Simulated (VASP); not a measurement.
# Ag in VASP: notebook

Ag is run at these levels: PBEsol; tasks: single point.

Everything below comes from runs of VASP 6.6.1. Logs are shortened: lines on timing, memory, paths and dates and some standing lists are left out, and cuts for length are marked.

### 1 The cell of the first run

The typed cell holds 2 atoms: a = 2.781 Å, b = 2.862 Å, c = 4.726 Å, α = 90.00°, β = 90.00°, γ = 119.07°.

### 2 Single point, PBEsol (uniaxial strain along a: -3.0 %)

The input, INCAR:

```
SYSTEM = Ag
PREC     = Accurate       ! precision mode
ENCUT    = 500            ! plane-wave cutoff, eV
EDIFF    = 1E-6           ! SCF threshold, eV
ISMEAR   = 0              ! smearing method
SIGMA    = 0.1            ! smearing width, eV
LREAL    = .False.        ! projectors in reciprocal space
LASPH    = .True.         ! aspherical terms in the spheres
NELM     = 120            ! most SCF steps
ALGO     = Normal         ! electronic algorithm
ISIF     = 2              ! what is computed and relaxed
LWAVE    = .False.        ! write WAVECAR
LCHARG   = .False.        ! write CHGCAR
GGA      = PS             ! functional
NBANDS   = 18             ! bands
GGA_COMPAT= .False.
```

The input, KPOINTS:

```
Automatic mesh
0
Gamma
  24 24 12
  0 0 0
```

The input, POSCAR:

```
Ag
1.0
    2.7809820215      0.0000000000      0.0000000000
   -1.3904910107      2.5015093672      0.0000000000
    0.0000000000      0.0000000000      4.7260144990
Ag
2
Direct
    0.3348932660      0.6697174794      0.2500000000
    0.6651067340      0.3302825206      0.7500000000
```

Potentials or basis: VASP PAW PBE potentials, release 64 (Ag).

Launch:

```console
$ cat potpaw_PBE.64/Ag/POTCAR > POTCAR
$ mpirun -np 1 vasp_std > vasp.out
```

OUTCAR:

```text
SYSTEM = Ag
   PREC = Accurate
   ENCUT = 500
   EDIFF = 1E-6
   ISMEAR = 0
   LREAL = .False.
   LASPH = .True.
   NELM = 120
   ISIF = 2
   GGA = PS

 ion  position               nearest neighbor table
   1  0.335  0.670  0.250-   2 2.87   2 2.87   2 2.87   2 2.87   2 2.88   2 2.88
   2  0.665  0.330  0.750-   1 2.87   1 2.87   1 2.87   1 2.87   1 2.88   1 2.88

  LATTYP: Found a base centered orthorhombic cell.
 ALAT       =     2.7809820215
 B/A-ratio  =     1.7990115347
 C/A-ratio  =     1.6994049089

  Lattice vectors:

 A1 = (   1.3904910107,  -2.5015093672,   0.0000000000)
 A2 = (   1.3904910108,   2.5015093672,   0.0000000000)
 A3 = (   0.0000000000,   0.0000000000,   4.7260144990)

Analysis of symmetry for initial positions (statically):
=====================================================================
 Subroutine PRICEL returns:
 Original cell was already a primitive cell.

 Routine SETGRP: Setting up the symmetry group for a
 base centered orthorhombic supercell.

 Subroutine GETGRP returns: Found  4 space group operations
 (whereof  2 operations were pure point group operations)
 out of a pool of  8 trial point group operations.

The static configuration has the point symmetry S_2 .
 The point group associated with its full space group is C_2h.

Analysis of symmetry for dynamics (positions and initial velocities):
=====================================================================
 Subroutine PRICEL returns:
 Original cell was already a primitive cell.

 Routine SETGRP: Setting up the symmetry group for a
 base centered orthorhombic supercell.

 Subroutine GETGRP returns: Found  4 space group operations
 (whereof  2 operations were pure point group operations)
 out of a pool of  8 trial point group operations.

The dynamic configuration has the point symmetry S_2 .
 The point group associated with its full space group is C_2h.

 Subroutine INISYM returns: Found  4 space group operations
 (whereof  2 operations are pure point group operations),
 and found     1 'primitive' translations

----------------------------------------------------------------------------------------

                                     Primitive cell

  volume of cell :      32.8772

  direct lattice vectors                    reciprocal lattice vectors
     2.780982021  0.000000000  0.000000000     0.359585208  0.199879323  0.000000000
    -1.390491011  2.501509367  0.000000000     0.000000000  0.399758647  0.000000000
     0.000000000  0.000000000  4.726014499     0.000000000  0.000000000  0.211594780

  length of vectors
     2.780982021  2.861994823  4.726014499     0.411404018  0.399758647  0.211594780

  position of ions in fractional coordinates (direct lattice)
     0.334893266  0.669717479  0.250000000
     0.665106734  0.330282521  0.750000000

  ion indices of the primitive-cell ions
   primitive index   ion index
                 1           1
                 2           2

----------------------------------------------------------------------------------------

 KPOINTS: Automatic mesh

Automatic generation of k-mesh.
 Grid dimensions read from file:
 generate k-points for:   24   24   12

 Generating k-lattice:

  Cartesian coordinates                     Fractional coordinates (reciprocal lattice)
     0.014982717  0.008328305  0.000000000     0.041666667  0.000000000  0.000000000
     0.000000000  0.016656610  0.000000000     0.000000000  0.041666667  0.000000000
     0.000000000  0.000000000  0.017632898     0.000000000  0.000000000  0.083333333

  Length of vectors
     0.017141834  0.016656610  0.017632898

  Shift w.r.t. Gamma in fractional coordinates (k-lattice)
     0.000000000  0.000000000  0.000000000

 Subroutine IBZKPT returns following result:
 ===========================================

 Found   2030 irreducible k-points:

 Following reciprocal coordinates:
            Coordinates               Weight
  0.000000  0.000000  0.000000      1.000000
  0.041667  0.000000  0.000000      2.000000
  0.041667 -0.041667  0.000000      2.000000
  0.083333  0.000000  0.000000      2.000000
  0.083333 -0.083333  0.000000      2.000000
  0.125000  0.000000  0.000000      2.000000
[... 16 lines left out ...]
  0.458333 -0.458333  0.000000      2.000000
  0.500000  0.000000  0.000000      1.000000
 [... further k-points ...]
   k-points           NKPTS =   2030   k-points in BZ     NKDIM =   2030   number of bands    NBANDS=     18
   number of dos      NEDOS =    301   number of ions     NIONS =      2
   total plane-waves  NPLWV =  17280
   dimension x,y,z NGX =    20 NGY =   24 NGZ =   36
   dimension x,y,z NGXF=    40 NGYF=   48 NGZF=   72
   ions per type =               2
   NGX,Y,Z   is equivalent  to a cutoff of  11.96, 13.94, 12.66 a.u.
   NGXF,Y,Z  is equivalent  to a cutoff of  23.91, 27.88, 25.33 a.u.
 SYSTEM =  Ag
   PREC   = accura    normal or accurate (medium, high low for compatibility)
   ISTART =      0    job   : 0-new  1-cont  2-samecut
   ICHARG =      2    charge: 1-file 2-atom 10-const
   ISPIN  =      1    spin polarized calculation?
   LNONCOLLINEAR =      F non collinear calculations
   LSORBIT =      F    spin-orbit coupling
   LASPH  =      T    aspherical Exc in radial PAW
   ENCUT  =  500.0 eV  36.75 Ry    6.06 a.u.   5.07  5.22  8.62*2*pi/ulx,y,z
   NELM   =    120;   NELMIN=  2; NELMDL= -5     # of ELM steps
   EDIFF  = 0.1E-05   stopping-criterion for ELM
   LREAL  =      F    real-space projection
   EDIFFG = 0.1E-04   stopping-criterion for IOM
   NSW    =      0    number of steps for IOM
   IBRION =     -1    ionic relax: 0-MD 1-quasi-New 2-CG
   NFREE  =      0    steps in history (QN), initial steepest desc. (CG)
   ISIF   =      2    stress and relaxation
   ISYM   =      2    0-nonsym 1-usesym 2-fastsym
   POTIM  = 0.5000    time-step for ionic-motion
   TEBEG  =    0.0;   TEEND  =   0.0 temperature during run
   PSTRESS=    0.0 pullay stress
   NELECT =      22.0000    total number of electrons
   NUPDOWN=      -1.0000    fix difference up-down
   EMIN   =  10.00;   EMAX   =-10.00  energy-range for DOS
   EFERMI =   0.00;   METHOD = LEGACY
   ISMEAR =     0;   SIGMA  =   0.10  broadening in eV -4-tet -1-fermi 0-gaus
   EFERMI_NEDOS =   21; number of points for ismear=-14 and -15
   IALGO  =     38    algorithm
   IMIX   =      4    mixing-type and parameters
     AMIX     =   0.40;   BMIX     =  1.00
     AMIX_MAG =   1.60;   BMIX_MAG =  1.00
  volume/ion in A,a.u.               =      16.44       110.93
  Fermi-wavevector in a.u.,A,eV,Ry     =   1.431915  2.705927 27.897125  2.050381
  Thomas-Fermi vector in A             =   2.551600
   LORBIT       =      0    0 simple, 1 ext, 2 COOP (PROOUT), +10 PAW based schemes
   GGA     = PS    functional components
   LHFCALC =     F    Hartree Fock is set to
   AEXX    =    0.0000 exact exchange contribution
   IVDW    =     0    specifies the selected vdW correction
   LEPSILON=     F    determine dielectric tensor
   LRPA    =     F    only Hartree local field effects (RPA)
 non-spin polarized calculation
 Gauss-broadening in eV      SIGMA  =   0.10
  energy-cutoff  :      500.00
  volume of cell :       32.88
 maximum number of plane-waves:       852
   NGX = 11   NGY = 11   NGZ = 17

 number of electron      22.0000003 magnetization

 Free energy of the ion-electron system (eV)
  ---------------------------------------------------
  ext. energy  EPLUGINS =         0.00000000
  ---------------------------------------------------
  free energy    TOTEN  =        -6.59844961 eV

  energy without entropy =       -6.59563093  energy(sigma->0) =       -6.59704027

 E-fermi :   8.7736     XC(G=0): -12.6302

 val. band max:        8.7706129775   @ k =   0.0833  -0.4167  -0.4167
 cond. band min:       8.7752568448   @ k =   0.2500   0.5000  -0.3333
 fundamental gap:      0.0046438673
 Fermi energy:         8.7735616681

 k-point     1 :       0.0000    0.0000    0.0000
  band No.  band energies     occupation
      1       0.6443      2.00000
      2       2.0943      2.00000
      3       3.7256      2.00000
      4       3.7378      2.00000
      5       4.0163      2.00000
      6       4.1223      2.00000
[... 10 lines left out ...]
     17      27.4197      0.00000
     18      28.2460      0.00000

 k-point     2 :       0.0417    0.0000    0.0000
  band No.  band energies     occupation
      1       0.6965      2.00000
      2       2.1278      2.00000
      3       3.7010      2.00000
      4       3.7874      2.00000
      5       4.0300      2.00000
      6       4.1275      2.00000
[... 10 lines left out ...]
     17      27.1531      0.00000
     18      27.7870      0.00000

 k-point     3 :       0.0417   -0.0417    0.0000
  band No.  band energies     occupation
      1       0.6965      2.00000
      2       2.1278      2.00000
      3       3.7010      2.00000
      4       3.7874      2.00000
      5       4.0300      2.00000
      6       4.1275      2.00000
[... 10 lines left out ...]
     17      27.1532      0.00000
     18      27.7868      0.00000

 k-point     4 :       0.0833    0.0000    0.0000
  band No.  band energies     occupation
      1       0.8508      2.00000
      2       2.2240      2.00000
      3       3.6695      2.00000
      4       3.8822      2.00000
      5       4.0644      2.00000
      6       4.1493      2.00000
[... 375 lines left out ...]
      4       3.8437      2.00000
      5       4.1697      2.00000
      6       4.3981      2.00000
[... 10 lines left out ...]
     17      19.7511      0.00000
     18      24.5877      0.00000

 k-point    23 :       0.4583   -0.4583    0.0000
  band No.  band energies     occupation
      1       2.2098      2.00000
      2       2.5398      2.00000
      3       2.5692      2.00000
      4       3.8439      2.00000
      5       4.1691      2.00000
      6       4.3982      2.00000
[... 10 lines left out ...]
     17      19.7501      0.00000
     18      24.5879      0.00000

 k-point    24 :       0.5000    0.0000    0.0000
  band No.  band energies     occupation
      1       2.1919      2.00000
      2       2.5316      2.00000
      3       2.5421      2.00000
      4       3.8322      2.00000
      5       4.1586      2.00000
      6       4.4188      2.00000
[... 10 lines left out ...]
     17      19.4568      0.00000
     18      24.5252      0.00000

 [... further k-points ...]

------------------------ aborting loop because EDIFF is reached ----------------------------------------

  FORCE on cell =-STRESS in cart. coord.  units (eV):
  Direction    XX          YY          ZZ          XY          YZ          ZX
  --------------------------------------------------------------------------------------
  -------------------------------------------------------------------------------------
  Total        0.8740425      0.1367108      0.0789186     -0.0002805      0.0000000      0.0000000
  in kB       42.5939368      6.6622053      3.8458718     -0.0136704      0.0000000      0.0000000
  external PRESSURE =      17.7006713 kB  Pullay stress =       0.0000000 kB

 VOLUME and BASIS-vectors are now :
 -----------------------------------------------------------------------------
  energy-cutoff  :      500.00
  volume of cell :       32.88
      direct lattice vectors                 reciprocal lattice vectors
     2.780982021  0.000000000  0.000000000     0.359585208  0.199879323  0.000000000
    -1.390491011  2.501509367  0.000000000     0.000000000  0.399758647  0.000000000
     0.000000000  0.000000000  4.726014499     0.000000000  0.000000000  0.211594780

 POSITION                                       TOTAL-FORCE (eV/Angst)
 -----------------------------------------------------------------------------------
      0.00010      1.67530      1.18150        -0.000216      0.029974     -0.000000
      1.39039      0.82620      3.54451         0.000216     -0.029974      0.000000
 -----------------------------------------------------------------------------------
    total drift:                                0.000000      0.000000     -0.000000

  FREE ENERGIE OF THE ION-ELECTRON SYSTEM (eV)
  ---------------------------------------------------
  free  energy   TOTEN  =        -6.5984496057 eV

  energy  without entropy=       -6.5956309305  energy(sigma->0) =       -6.59704027
```

Wall time 19 min (1 thread of Intel Xeon 8259CL, shared host); peak memory 0.93 GiB.

What came out:

```
Free energy            : -6.5984 eV
Pressure               : 1.8 GPa
Largest force          : 0.030 eV/Å
Band gap on the k mesh : zero (bands 11 and 12 overlap by 7.61 eV)
```

Forces in eV/Å, atoms in the order of the input:
```
Ag   0.000  0.030  0.000
Ag   0.000 -0.030  0.000
```

Stress tensor (GPa, compression positive):
```
4.26 0.00 0.00
0.00 0.67 0.00
0.00 0.00 0.38
```

Caveat: the cell differs from its parent crystal (uniaxial strain along a: -3.0 %); the PAW data sets were made with another functional, which shifts forces and pressure a little.

### 3 Single point, PBEsol

The input, INCAR:

```
ALGO = Normal
EDIFF = 1E-6
ENCUT = 500
GGA = PS
GGA_COMPAT = False
ISIF = 2
ISMEAR = 0
LASPH = True
LCHARG = False
LREAL = False
LWAVE = False
NBANDS = 30
NELM = 120
PREC = Accurate
SIGMA = 0.1
```

The input, KPOINTS:

```
k-points
0
Gamma
  16 10 10
```

The input, POSCAR:

```
Ag
1.0
    1.4352475455      2.4859216703      0.0000000000
    0.0000000000      0.0000000000      4.7055436668
    4.2791911316     -2.4705921518      0.0000000000
Ag
4
Direct
    0.5000000000      0.2500000000      0.8332842078
    0.0000000000      0.2500000000      0.3332842078
    0.5000000000      0.7500000000      0.1667157922
    1.0000000000      0.7500000000      0.6667157922
```

Potentials or basis: VASP PAW PBE potentials, release 64 (Ag).

Launch:

```console
$ cat potpaw_PBE.64/Ag/POTCAR > POTCAR
$ mpirun -np 1 vasp_std > vasp.out
```

OUTCAR:

```text
EDIFF = 1E-6
   ENCUT = 500
   GGA = PS
   ISIF = 2
   ISMEAR = 0
   LASPH = True
   LREAL = False
   NELM = 120
   PREC = Accurate

 ion  position               nearest neighbor table
   1  0.500  0.250  0.833-   2 2.86   2 2.86   2 2.86   2 2.86   3 2.87   3 2.87   4 2.88   4 2.88
                             4 2.88   4 2.88
   2  0.000  0.250  0.333-   1 2.86   1 2.86   1 2.86   1 2.86   4 2.87   4 2.87   3 2.88   3 2.88
                             3 2.88   3 2.88
   3  0.500  0.750  0.167-   4 2.86   4 2.86   4 2.86   4 2.86   1 2.87   1 2.87   2 2.88   2 2.88
                             2 2.88   2 2.88
   4  0.000  0.750  0.667-   3 2.86   3 2.86   3 2.86   3 2.86   2 2.87   2 2.87   1 2.88   1 2.88
                             1 2.88   1 2.88

  LATTYP: Found a simple orthorhombic cell.
 ALAT       =     2.8704950910
 B/A-ratio  =     1.6392794684
 C/A-ratio  =     1.7213700587

  Lattice vectors:

 A1 = (   1.4352475455,   2.4859216703,   0.0000000000)
 A2 = (   0.0000000000,   0.0000000000,   4.7055436668)
 A3 = (   4.2791911316,  -2.4705921518,   0.0000000000)

Analysis of symmetry for initial positions (statically):
[... 197 lines left out ...]

  energy without entropy =      -13.21253249  energy(sigma->0) =      -13.21520845

 E-fermi :   8.5125     XC(G=0): -12.5408

 val. band max:        8.4808351071   @ k =   0.5000   0.3000   0.3000
 cond. band min:       8.5183452982   @ k =   0.1250   0.1000   0.1000
 fundamental gap:      0.0375101911
 Fermi energy:         8.5125488254

 k-point     1 :       0.0000    0.0000    0.0000
  band No.  band energies     occupation
      1       0.5435      2.00000
      2       1.9965      2.00000
      3       2.0809      2.00000
      4       2.4228      2.00000
      5       2.4385      2.00000
      6       3.6498      2.00000
[... 781 lines left out ...]
     29      17.0937      0.00000
     30      19.0606      0.00000

 [... further k-points ...]

------------------------ aborting loop because EDIFF is reached ----------------------------------------

  FORCE on cell =-STRESS in cart. coord.  units (eV):
  Direction    XX          YY          ZZ          XY          YZ          ZX
  --------------------------------------------------------------------------------------
  -------------------------------------------------------------------------------------
  Total       -0.0834740     -0.0463357     -0.0573037      0.0321627      0.0000000     -0.0000000
  in kB       -2.0038446     -1.1123160     -1.3756111      0.7720864      0.0000000     -0.0000000
  external PRESSURE =      -1.4972572 kB  Pullay stress =       0.0000000 kB

 VOLUME and BASIS-vectors are now :
 -----------------------------------------------------------------------------
  energy-cutoff  :      500.00
  volume of cell :       66.74
      direct lattice vectors                 reciprocal lattice vectors
     1.435247545  2.485921670  0.000000000     0.174185980  0.301698967  0.000000000
     0.000000000  0.000000000  4.705543667     0.000000000  0.000000000  0.212515295
     4.279191132 -2.470592152  0.000000000     0.175266768 -0.101190316  0.000000000

 POSITION                                       TOTAL-FORCE (eV/Angst)
 -----------------------------------------------------------------------------------
      4.28341     -0.81574      1.17639        -0.004098      0.002366     -0.000000
      1.42619     -0.82341      1.17639        -0.004098      0.002366      0.000000
      1.43103      0.83107      3.52916         0.004098     -0.002366      0.000000
      2.85300     -1.64718      3.52916         0.004098     -0.002366      0.000000
 -----------------------------------------------------------------------------------
    total drift:                                0.000000     -0.000000      0.000000

  FREE ENERGIE OF THE ION-ELECTRON SYSTEM (eV)
  ---------------------------------------------------
  free  energy   TOTEN  =       -13.2178844192 eV

  energy  without entropy=      -13.2125324890  energy(sigma->0) =      -13.21520845
```

stdout:

```text
POSCAR found type information on POSCAR Ag
 POSCAR found :  1 types and       4 ions
 scaLAPACK will be used
 -----------------------------------------------------------------------------
|                                                                             |
|                                                                             |
|     You enforced a specific xc type in the INCAR file but a different       |
|     I HOPE YOU KNOW WHAT YOU ARE DOING!                                     |
|                                                                             |
 -----------------------------------------------------------------------------

 LDA part: xc-table for (Slater+PW92), standard interpolation
 POSCAR, INCAR and KPOINTS ok, starting setup
 FFT: planning ... GRIDC
 FFT: planning ... GRID_SOFT
 FFT: planning ... GRID
 WAVECAR not read
 entering main loop
```

It took 9.6 min on 1 thread of Oxide Virtual Turin-like, shared host; peak memory 0.48 GiB.

What came out:

| Property | Result |
| --- | --- |
| Free energy | -13.2179 eV |
| Pressure | -0.1 GPa |
| Largest force | 0.005 eV/Å |
| Band gap on the k mesh | zero (bands 22 and 23 overlap by 5.23 eV) |

Forces in eV/Å, atoms in the order of the input:
```
Ag  -0.004  0.002  0.000
Ag  -0.004  0.002  0.000
Ag   0.004 -0.002  0.000
Ag   0.004 -0.002  0.000
```

Stress tensor (GPa, compression positive):
```
-0.20  0.08  0.00
 0.08 -0.11  0.00
 0.00  0.00 -0.14
```

Caveat: the PAW data sets were made with another functional, which shifts forces and pressure a little.

The gap in the log of VASP goes by the Fermi energy; the results here count the filled bands.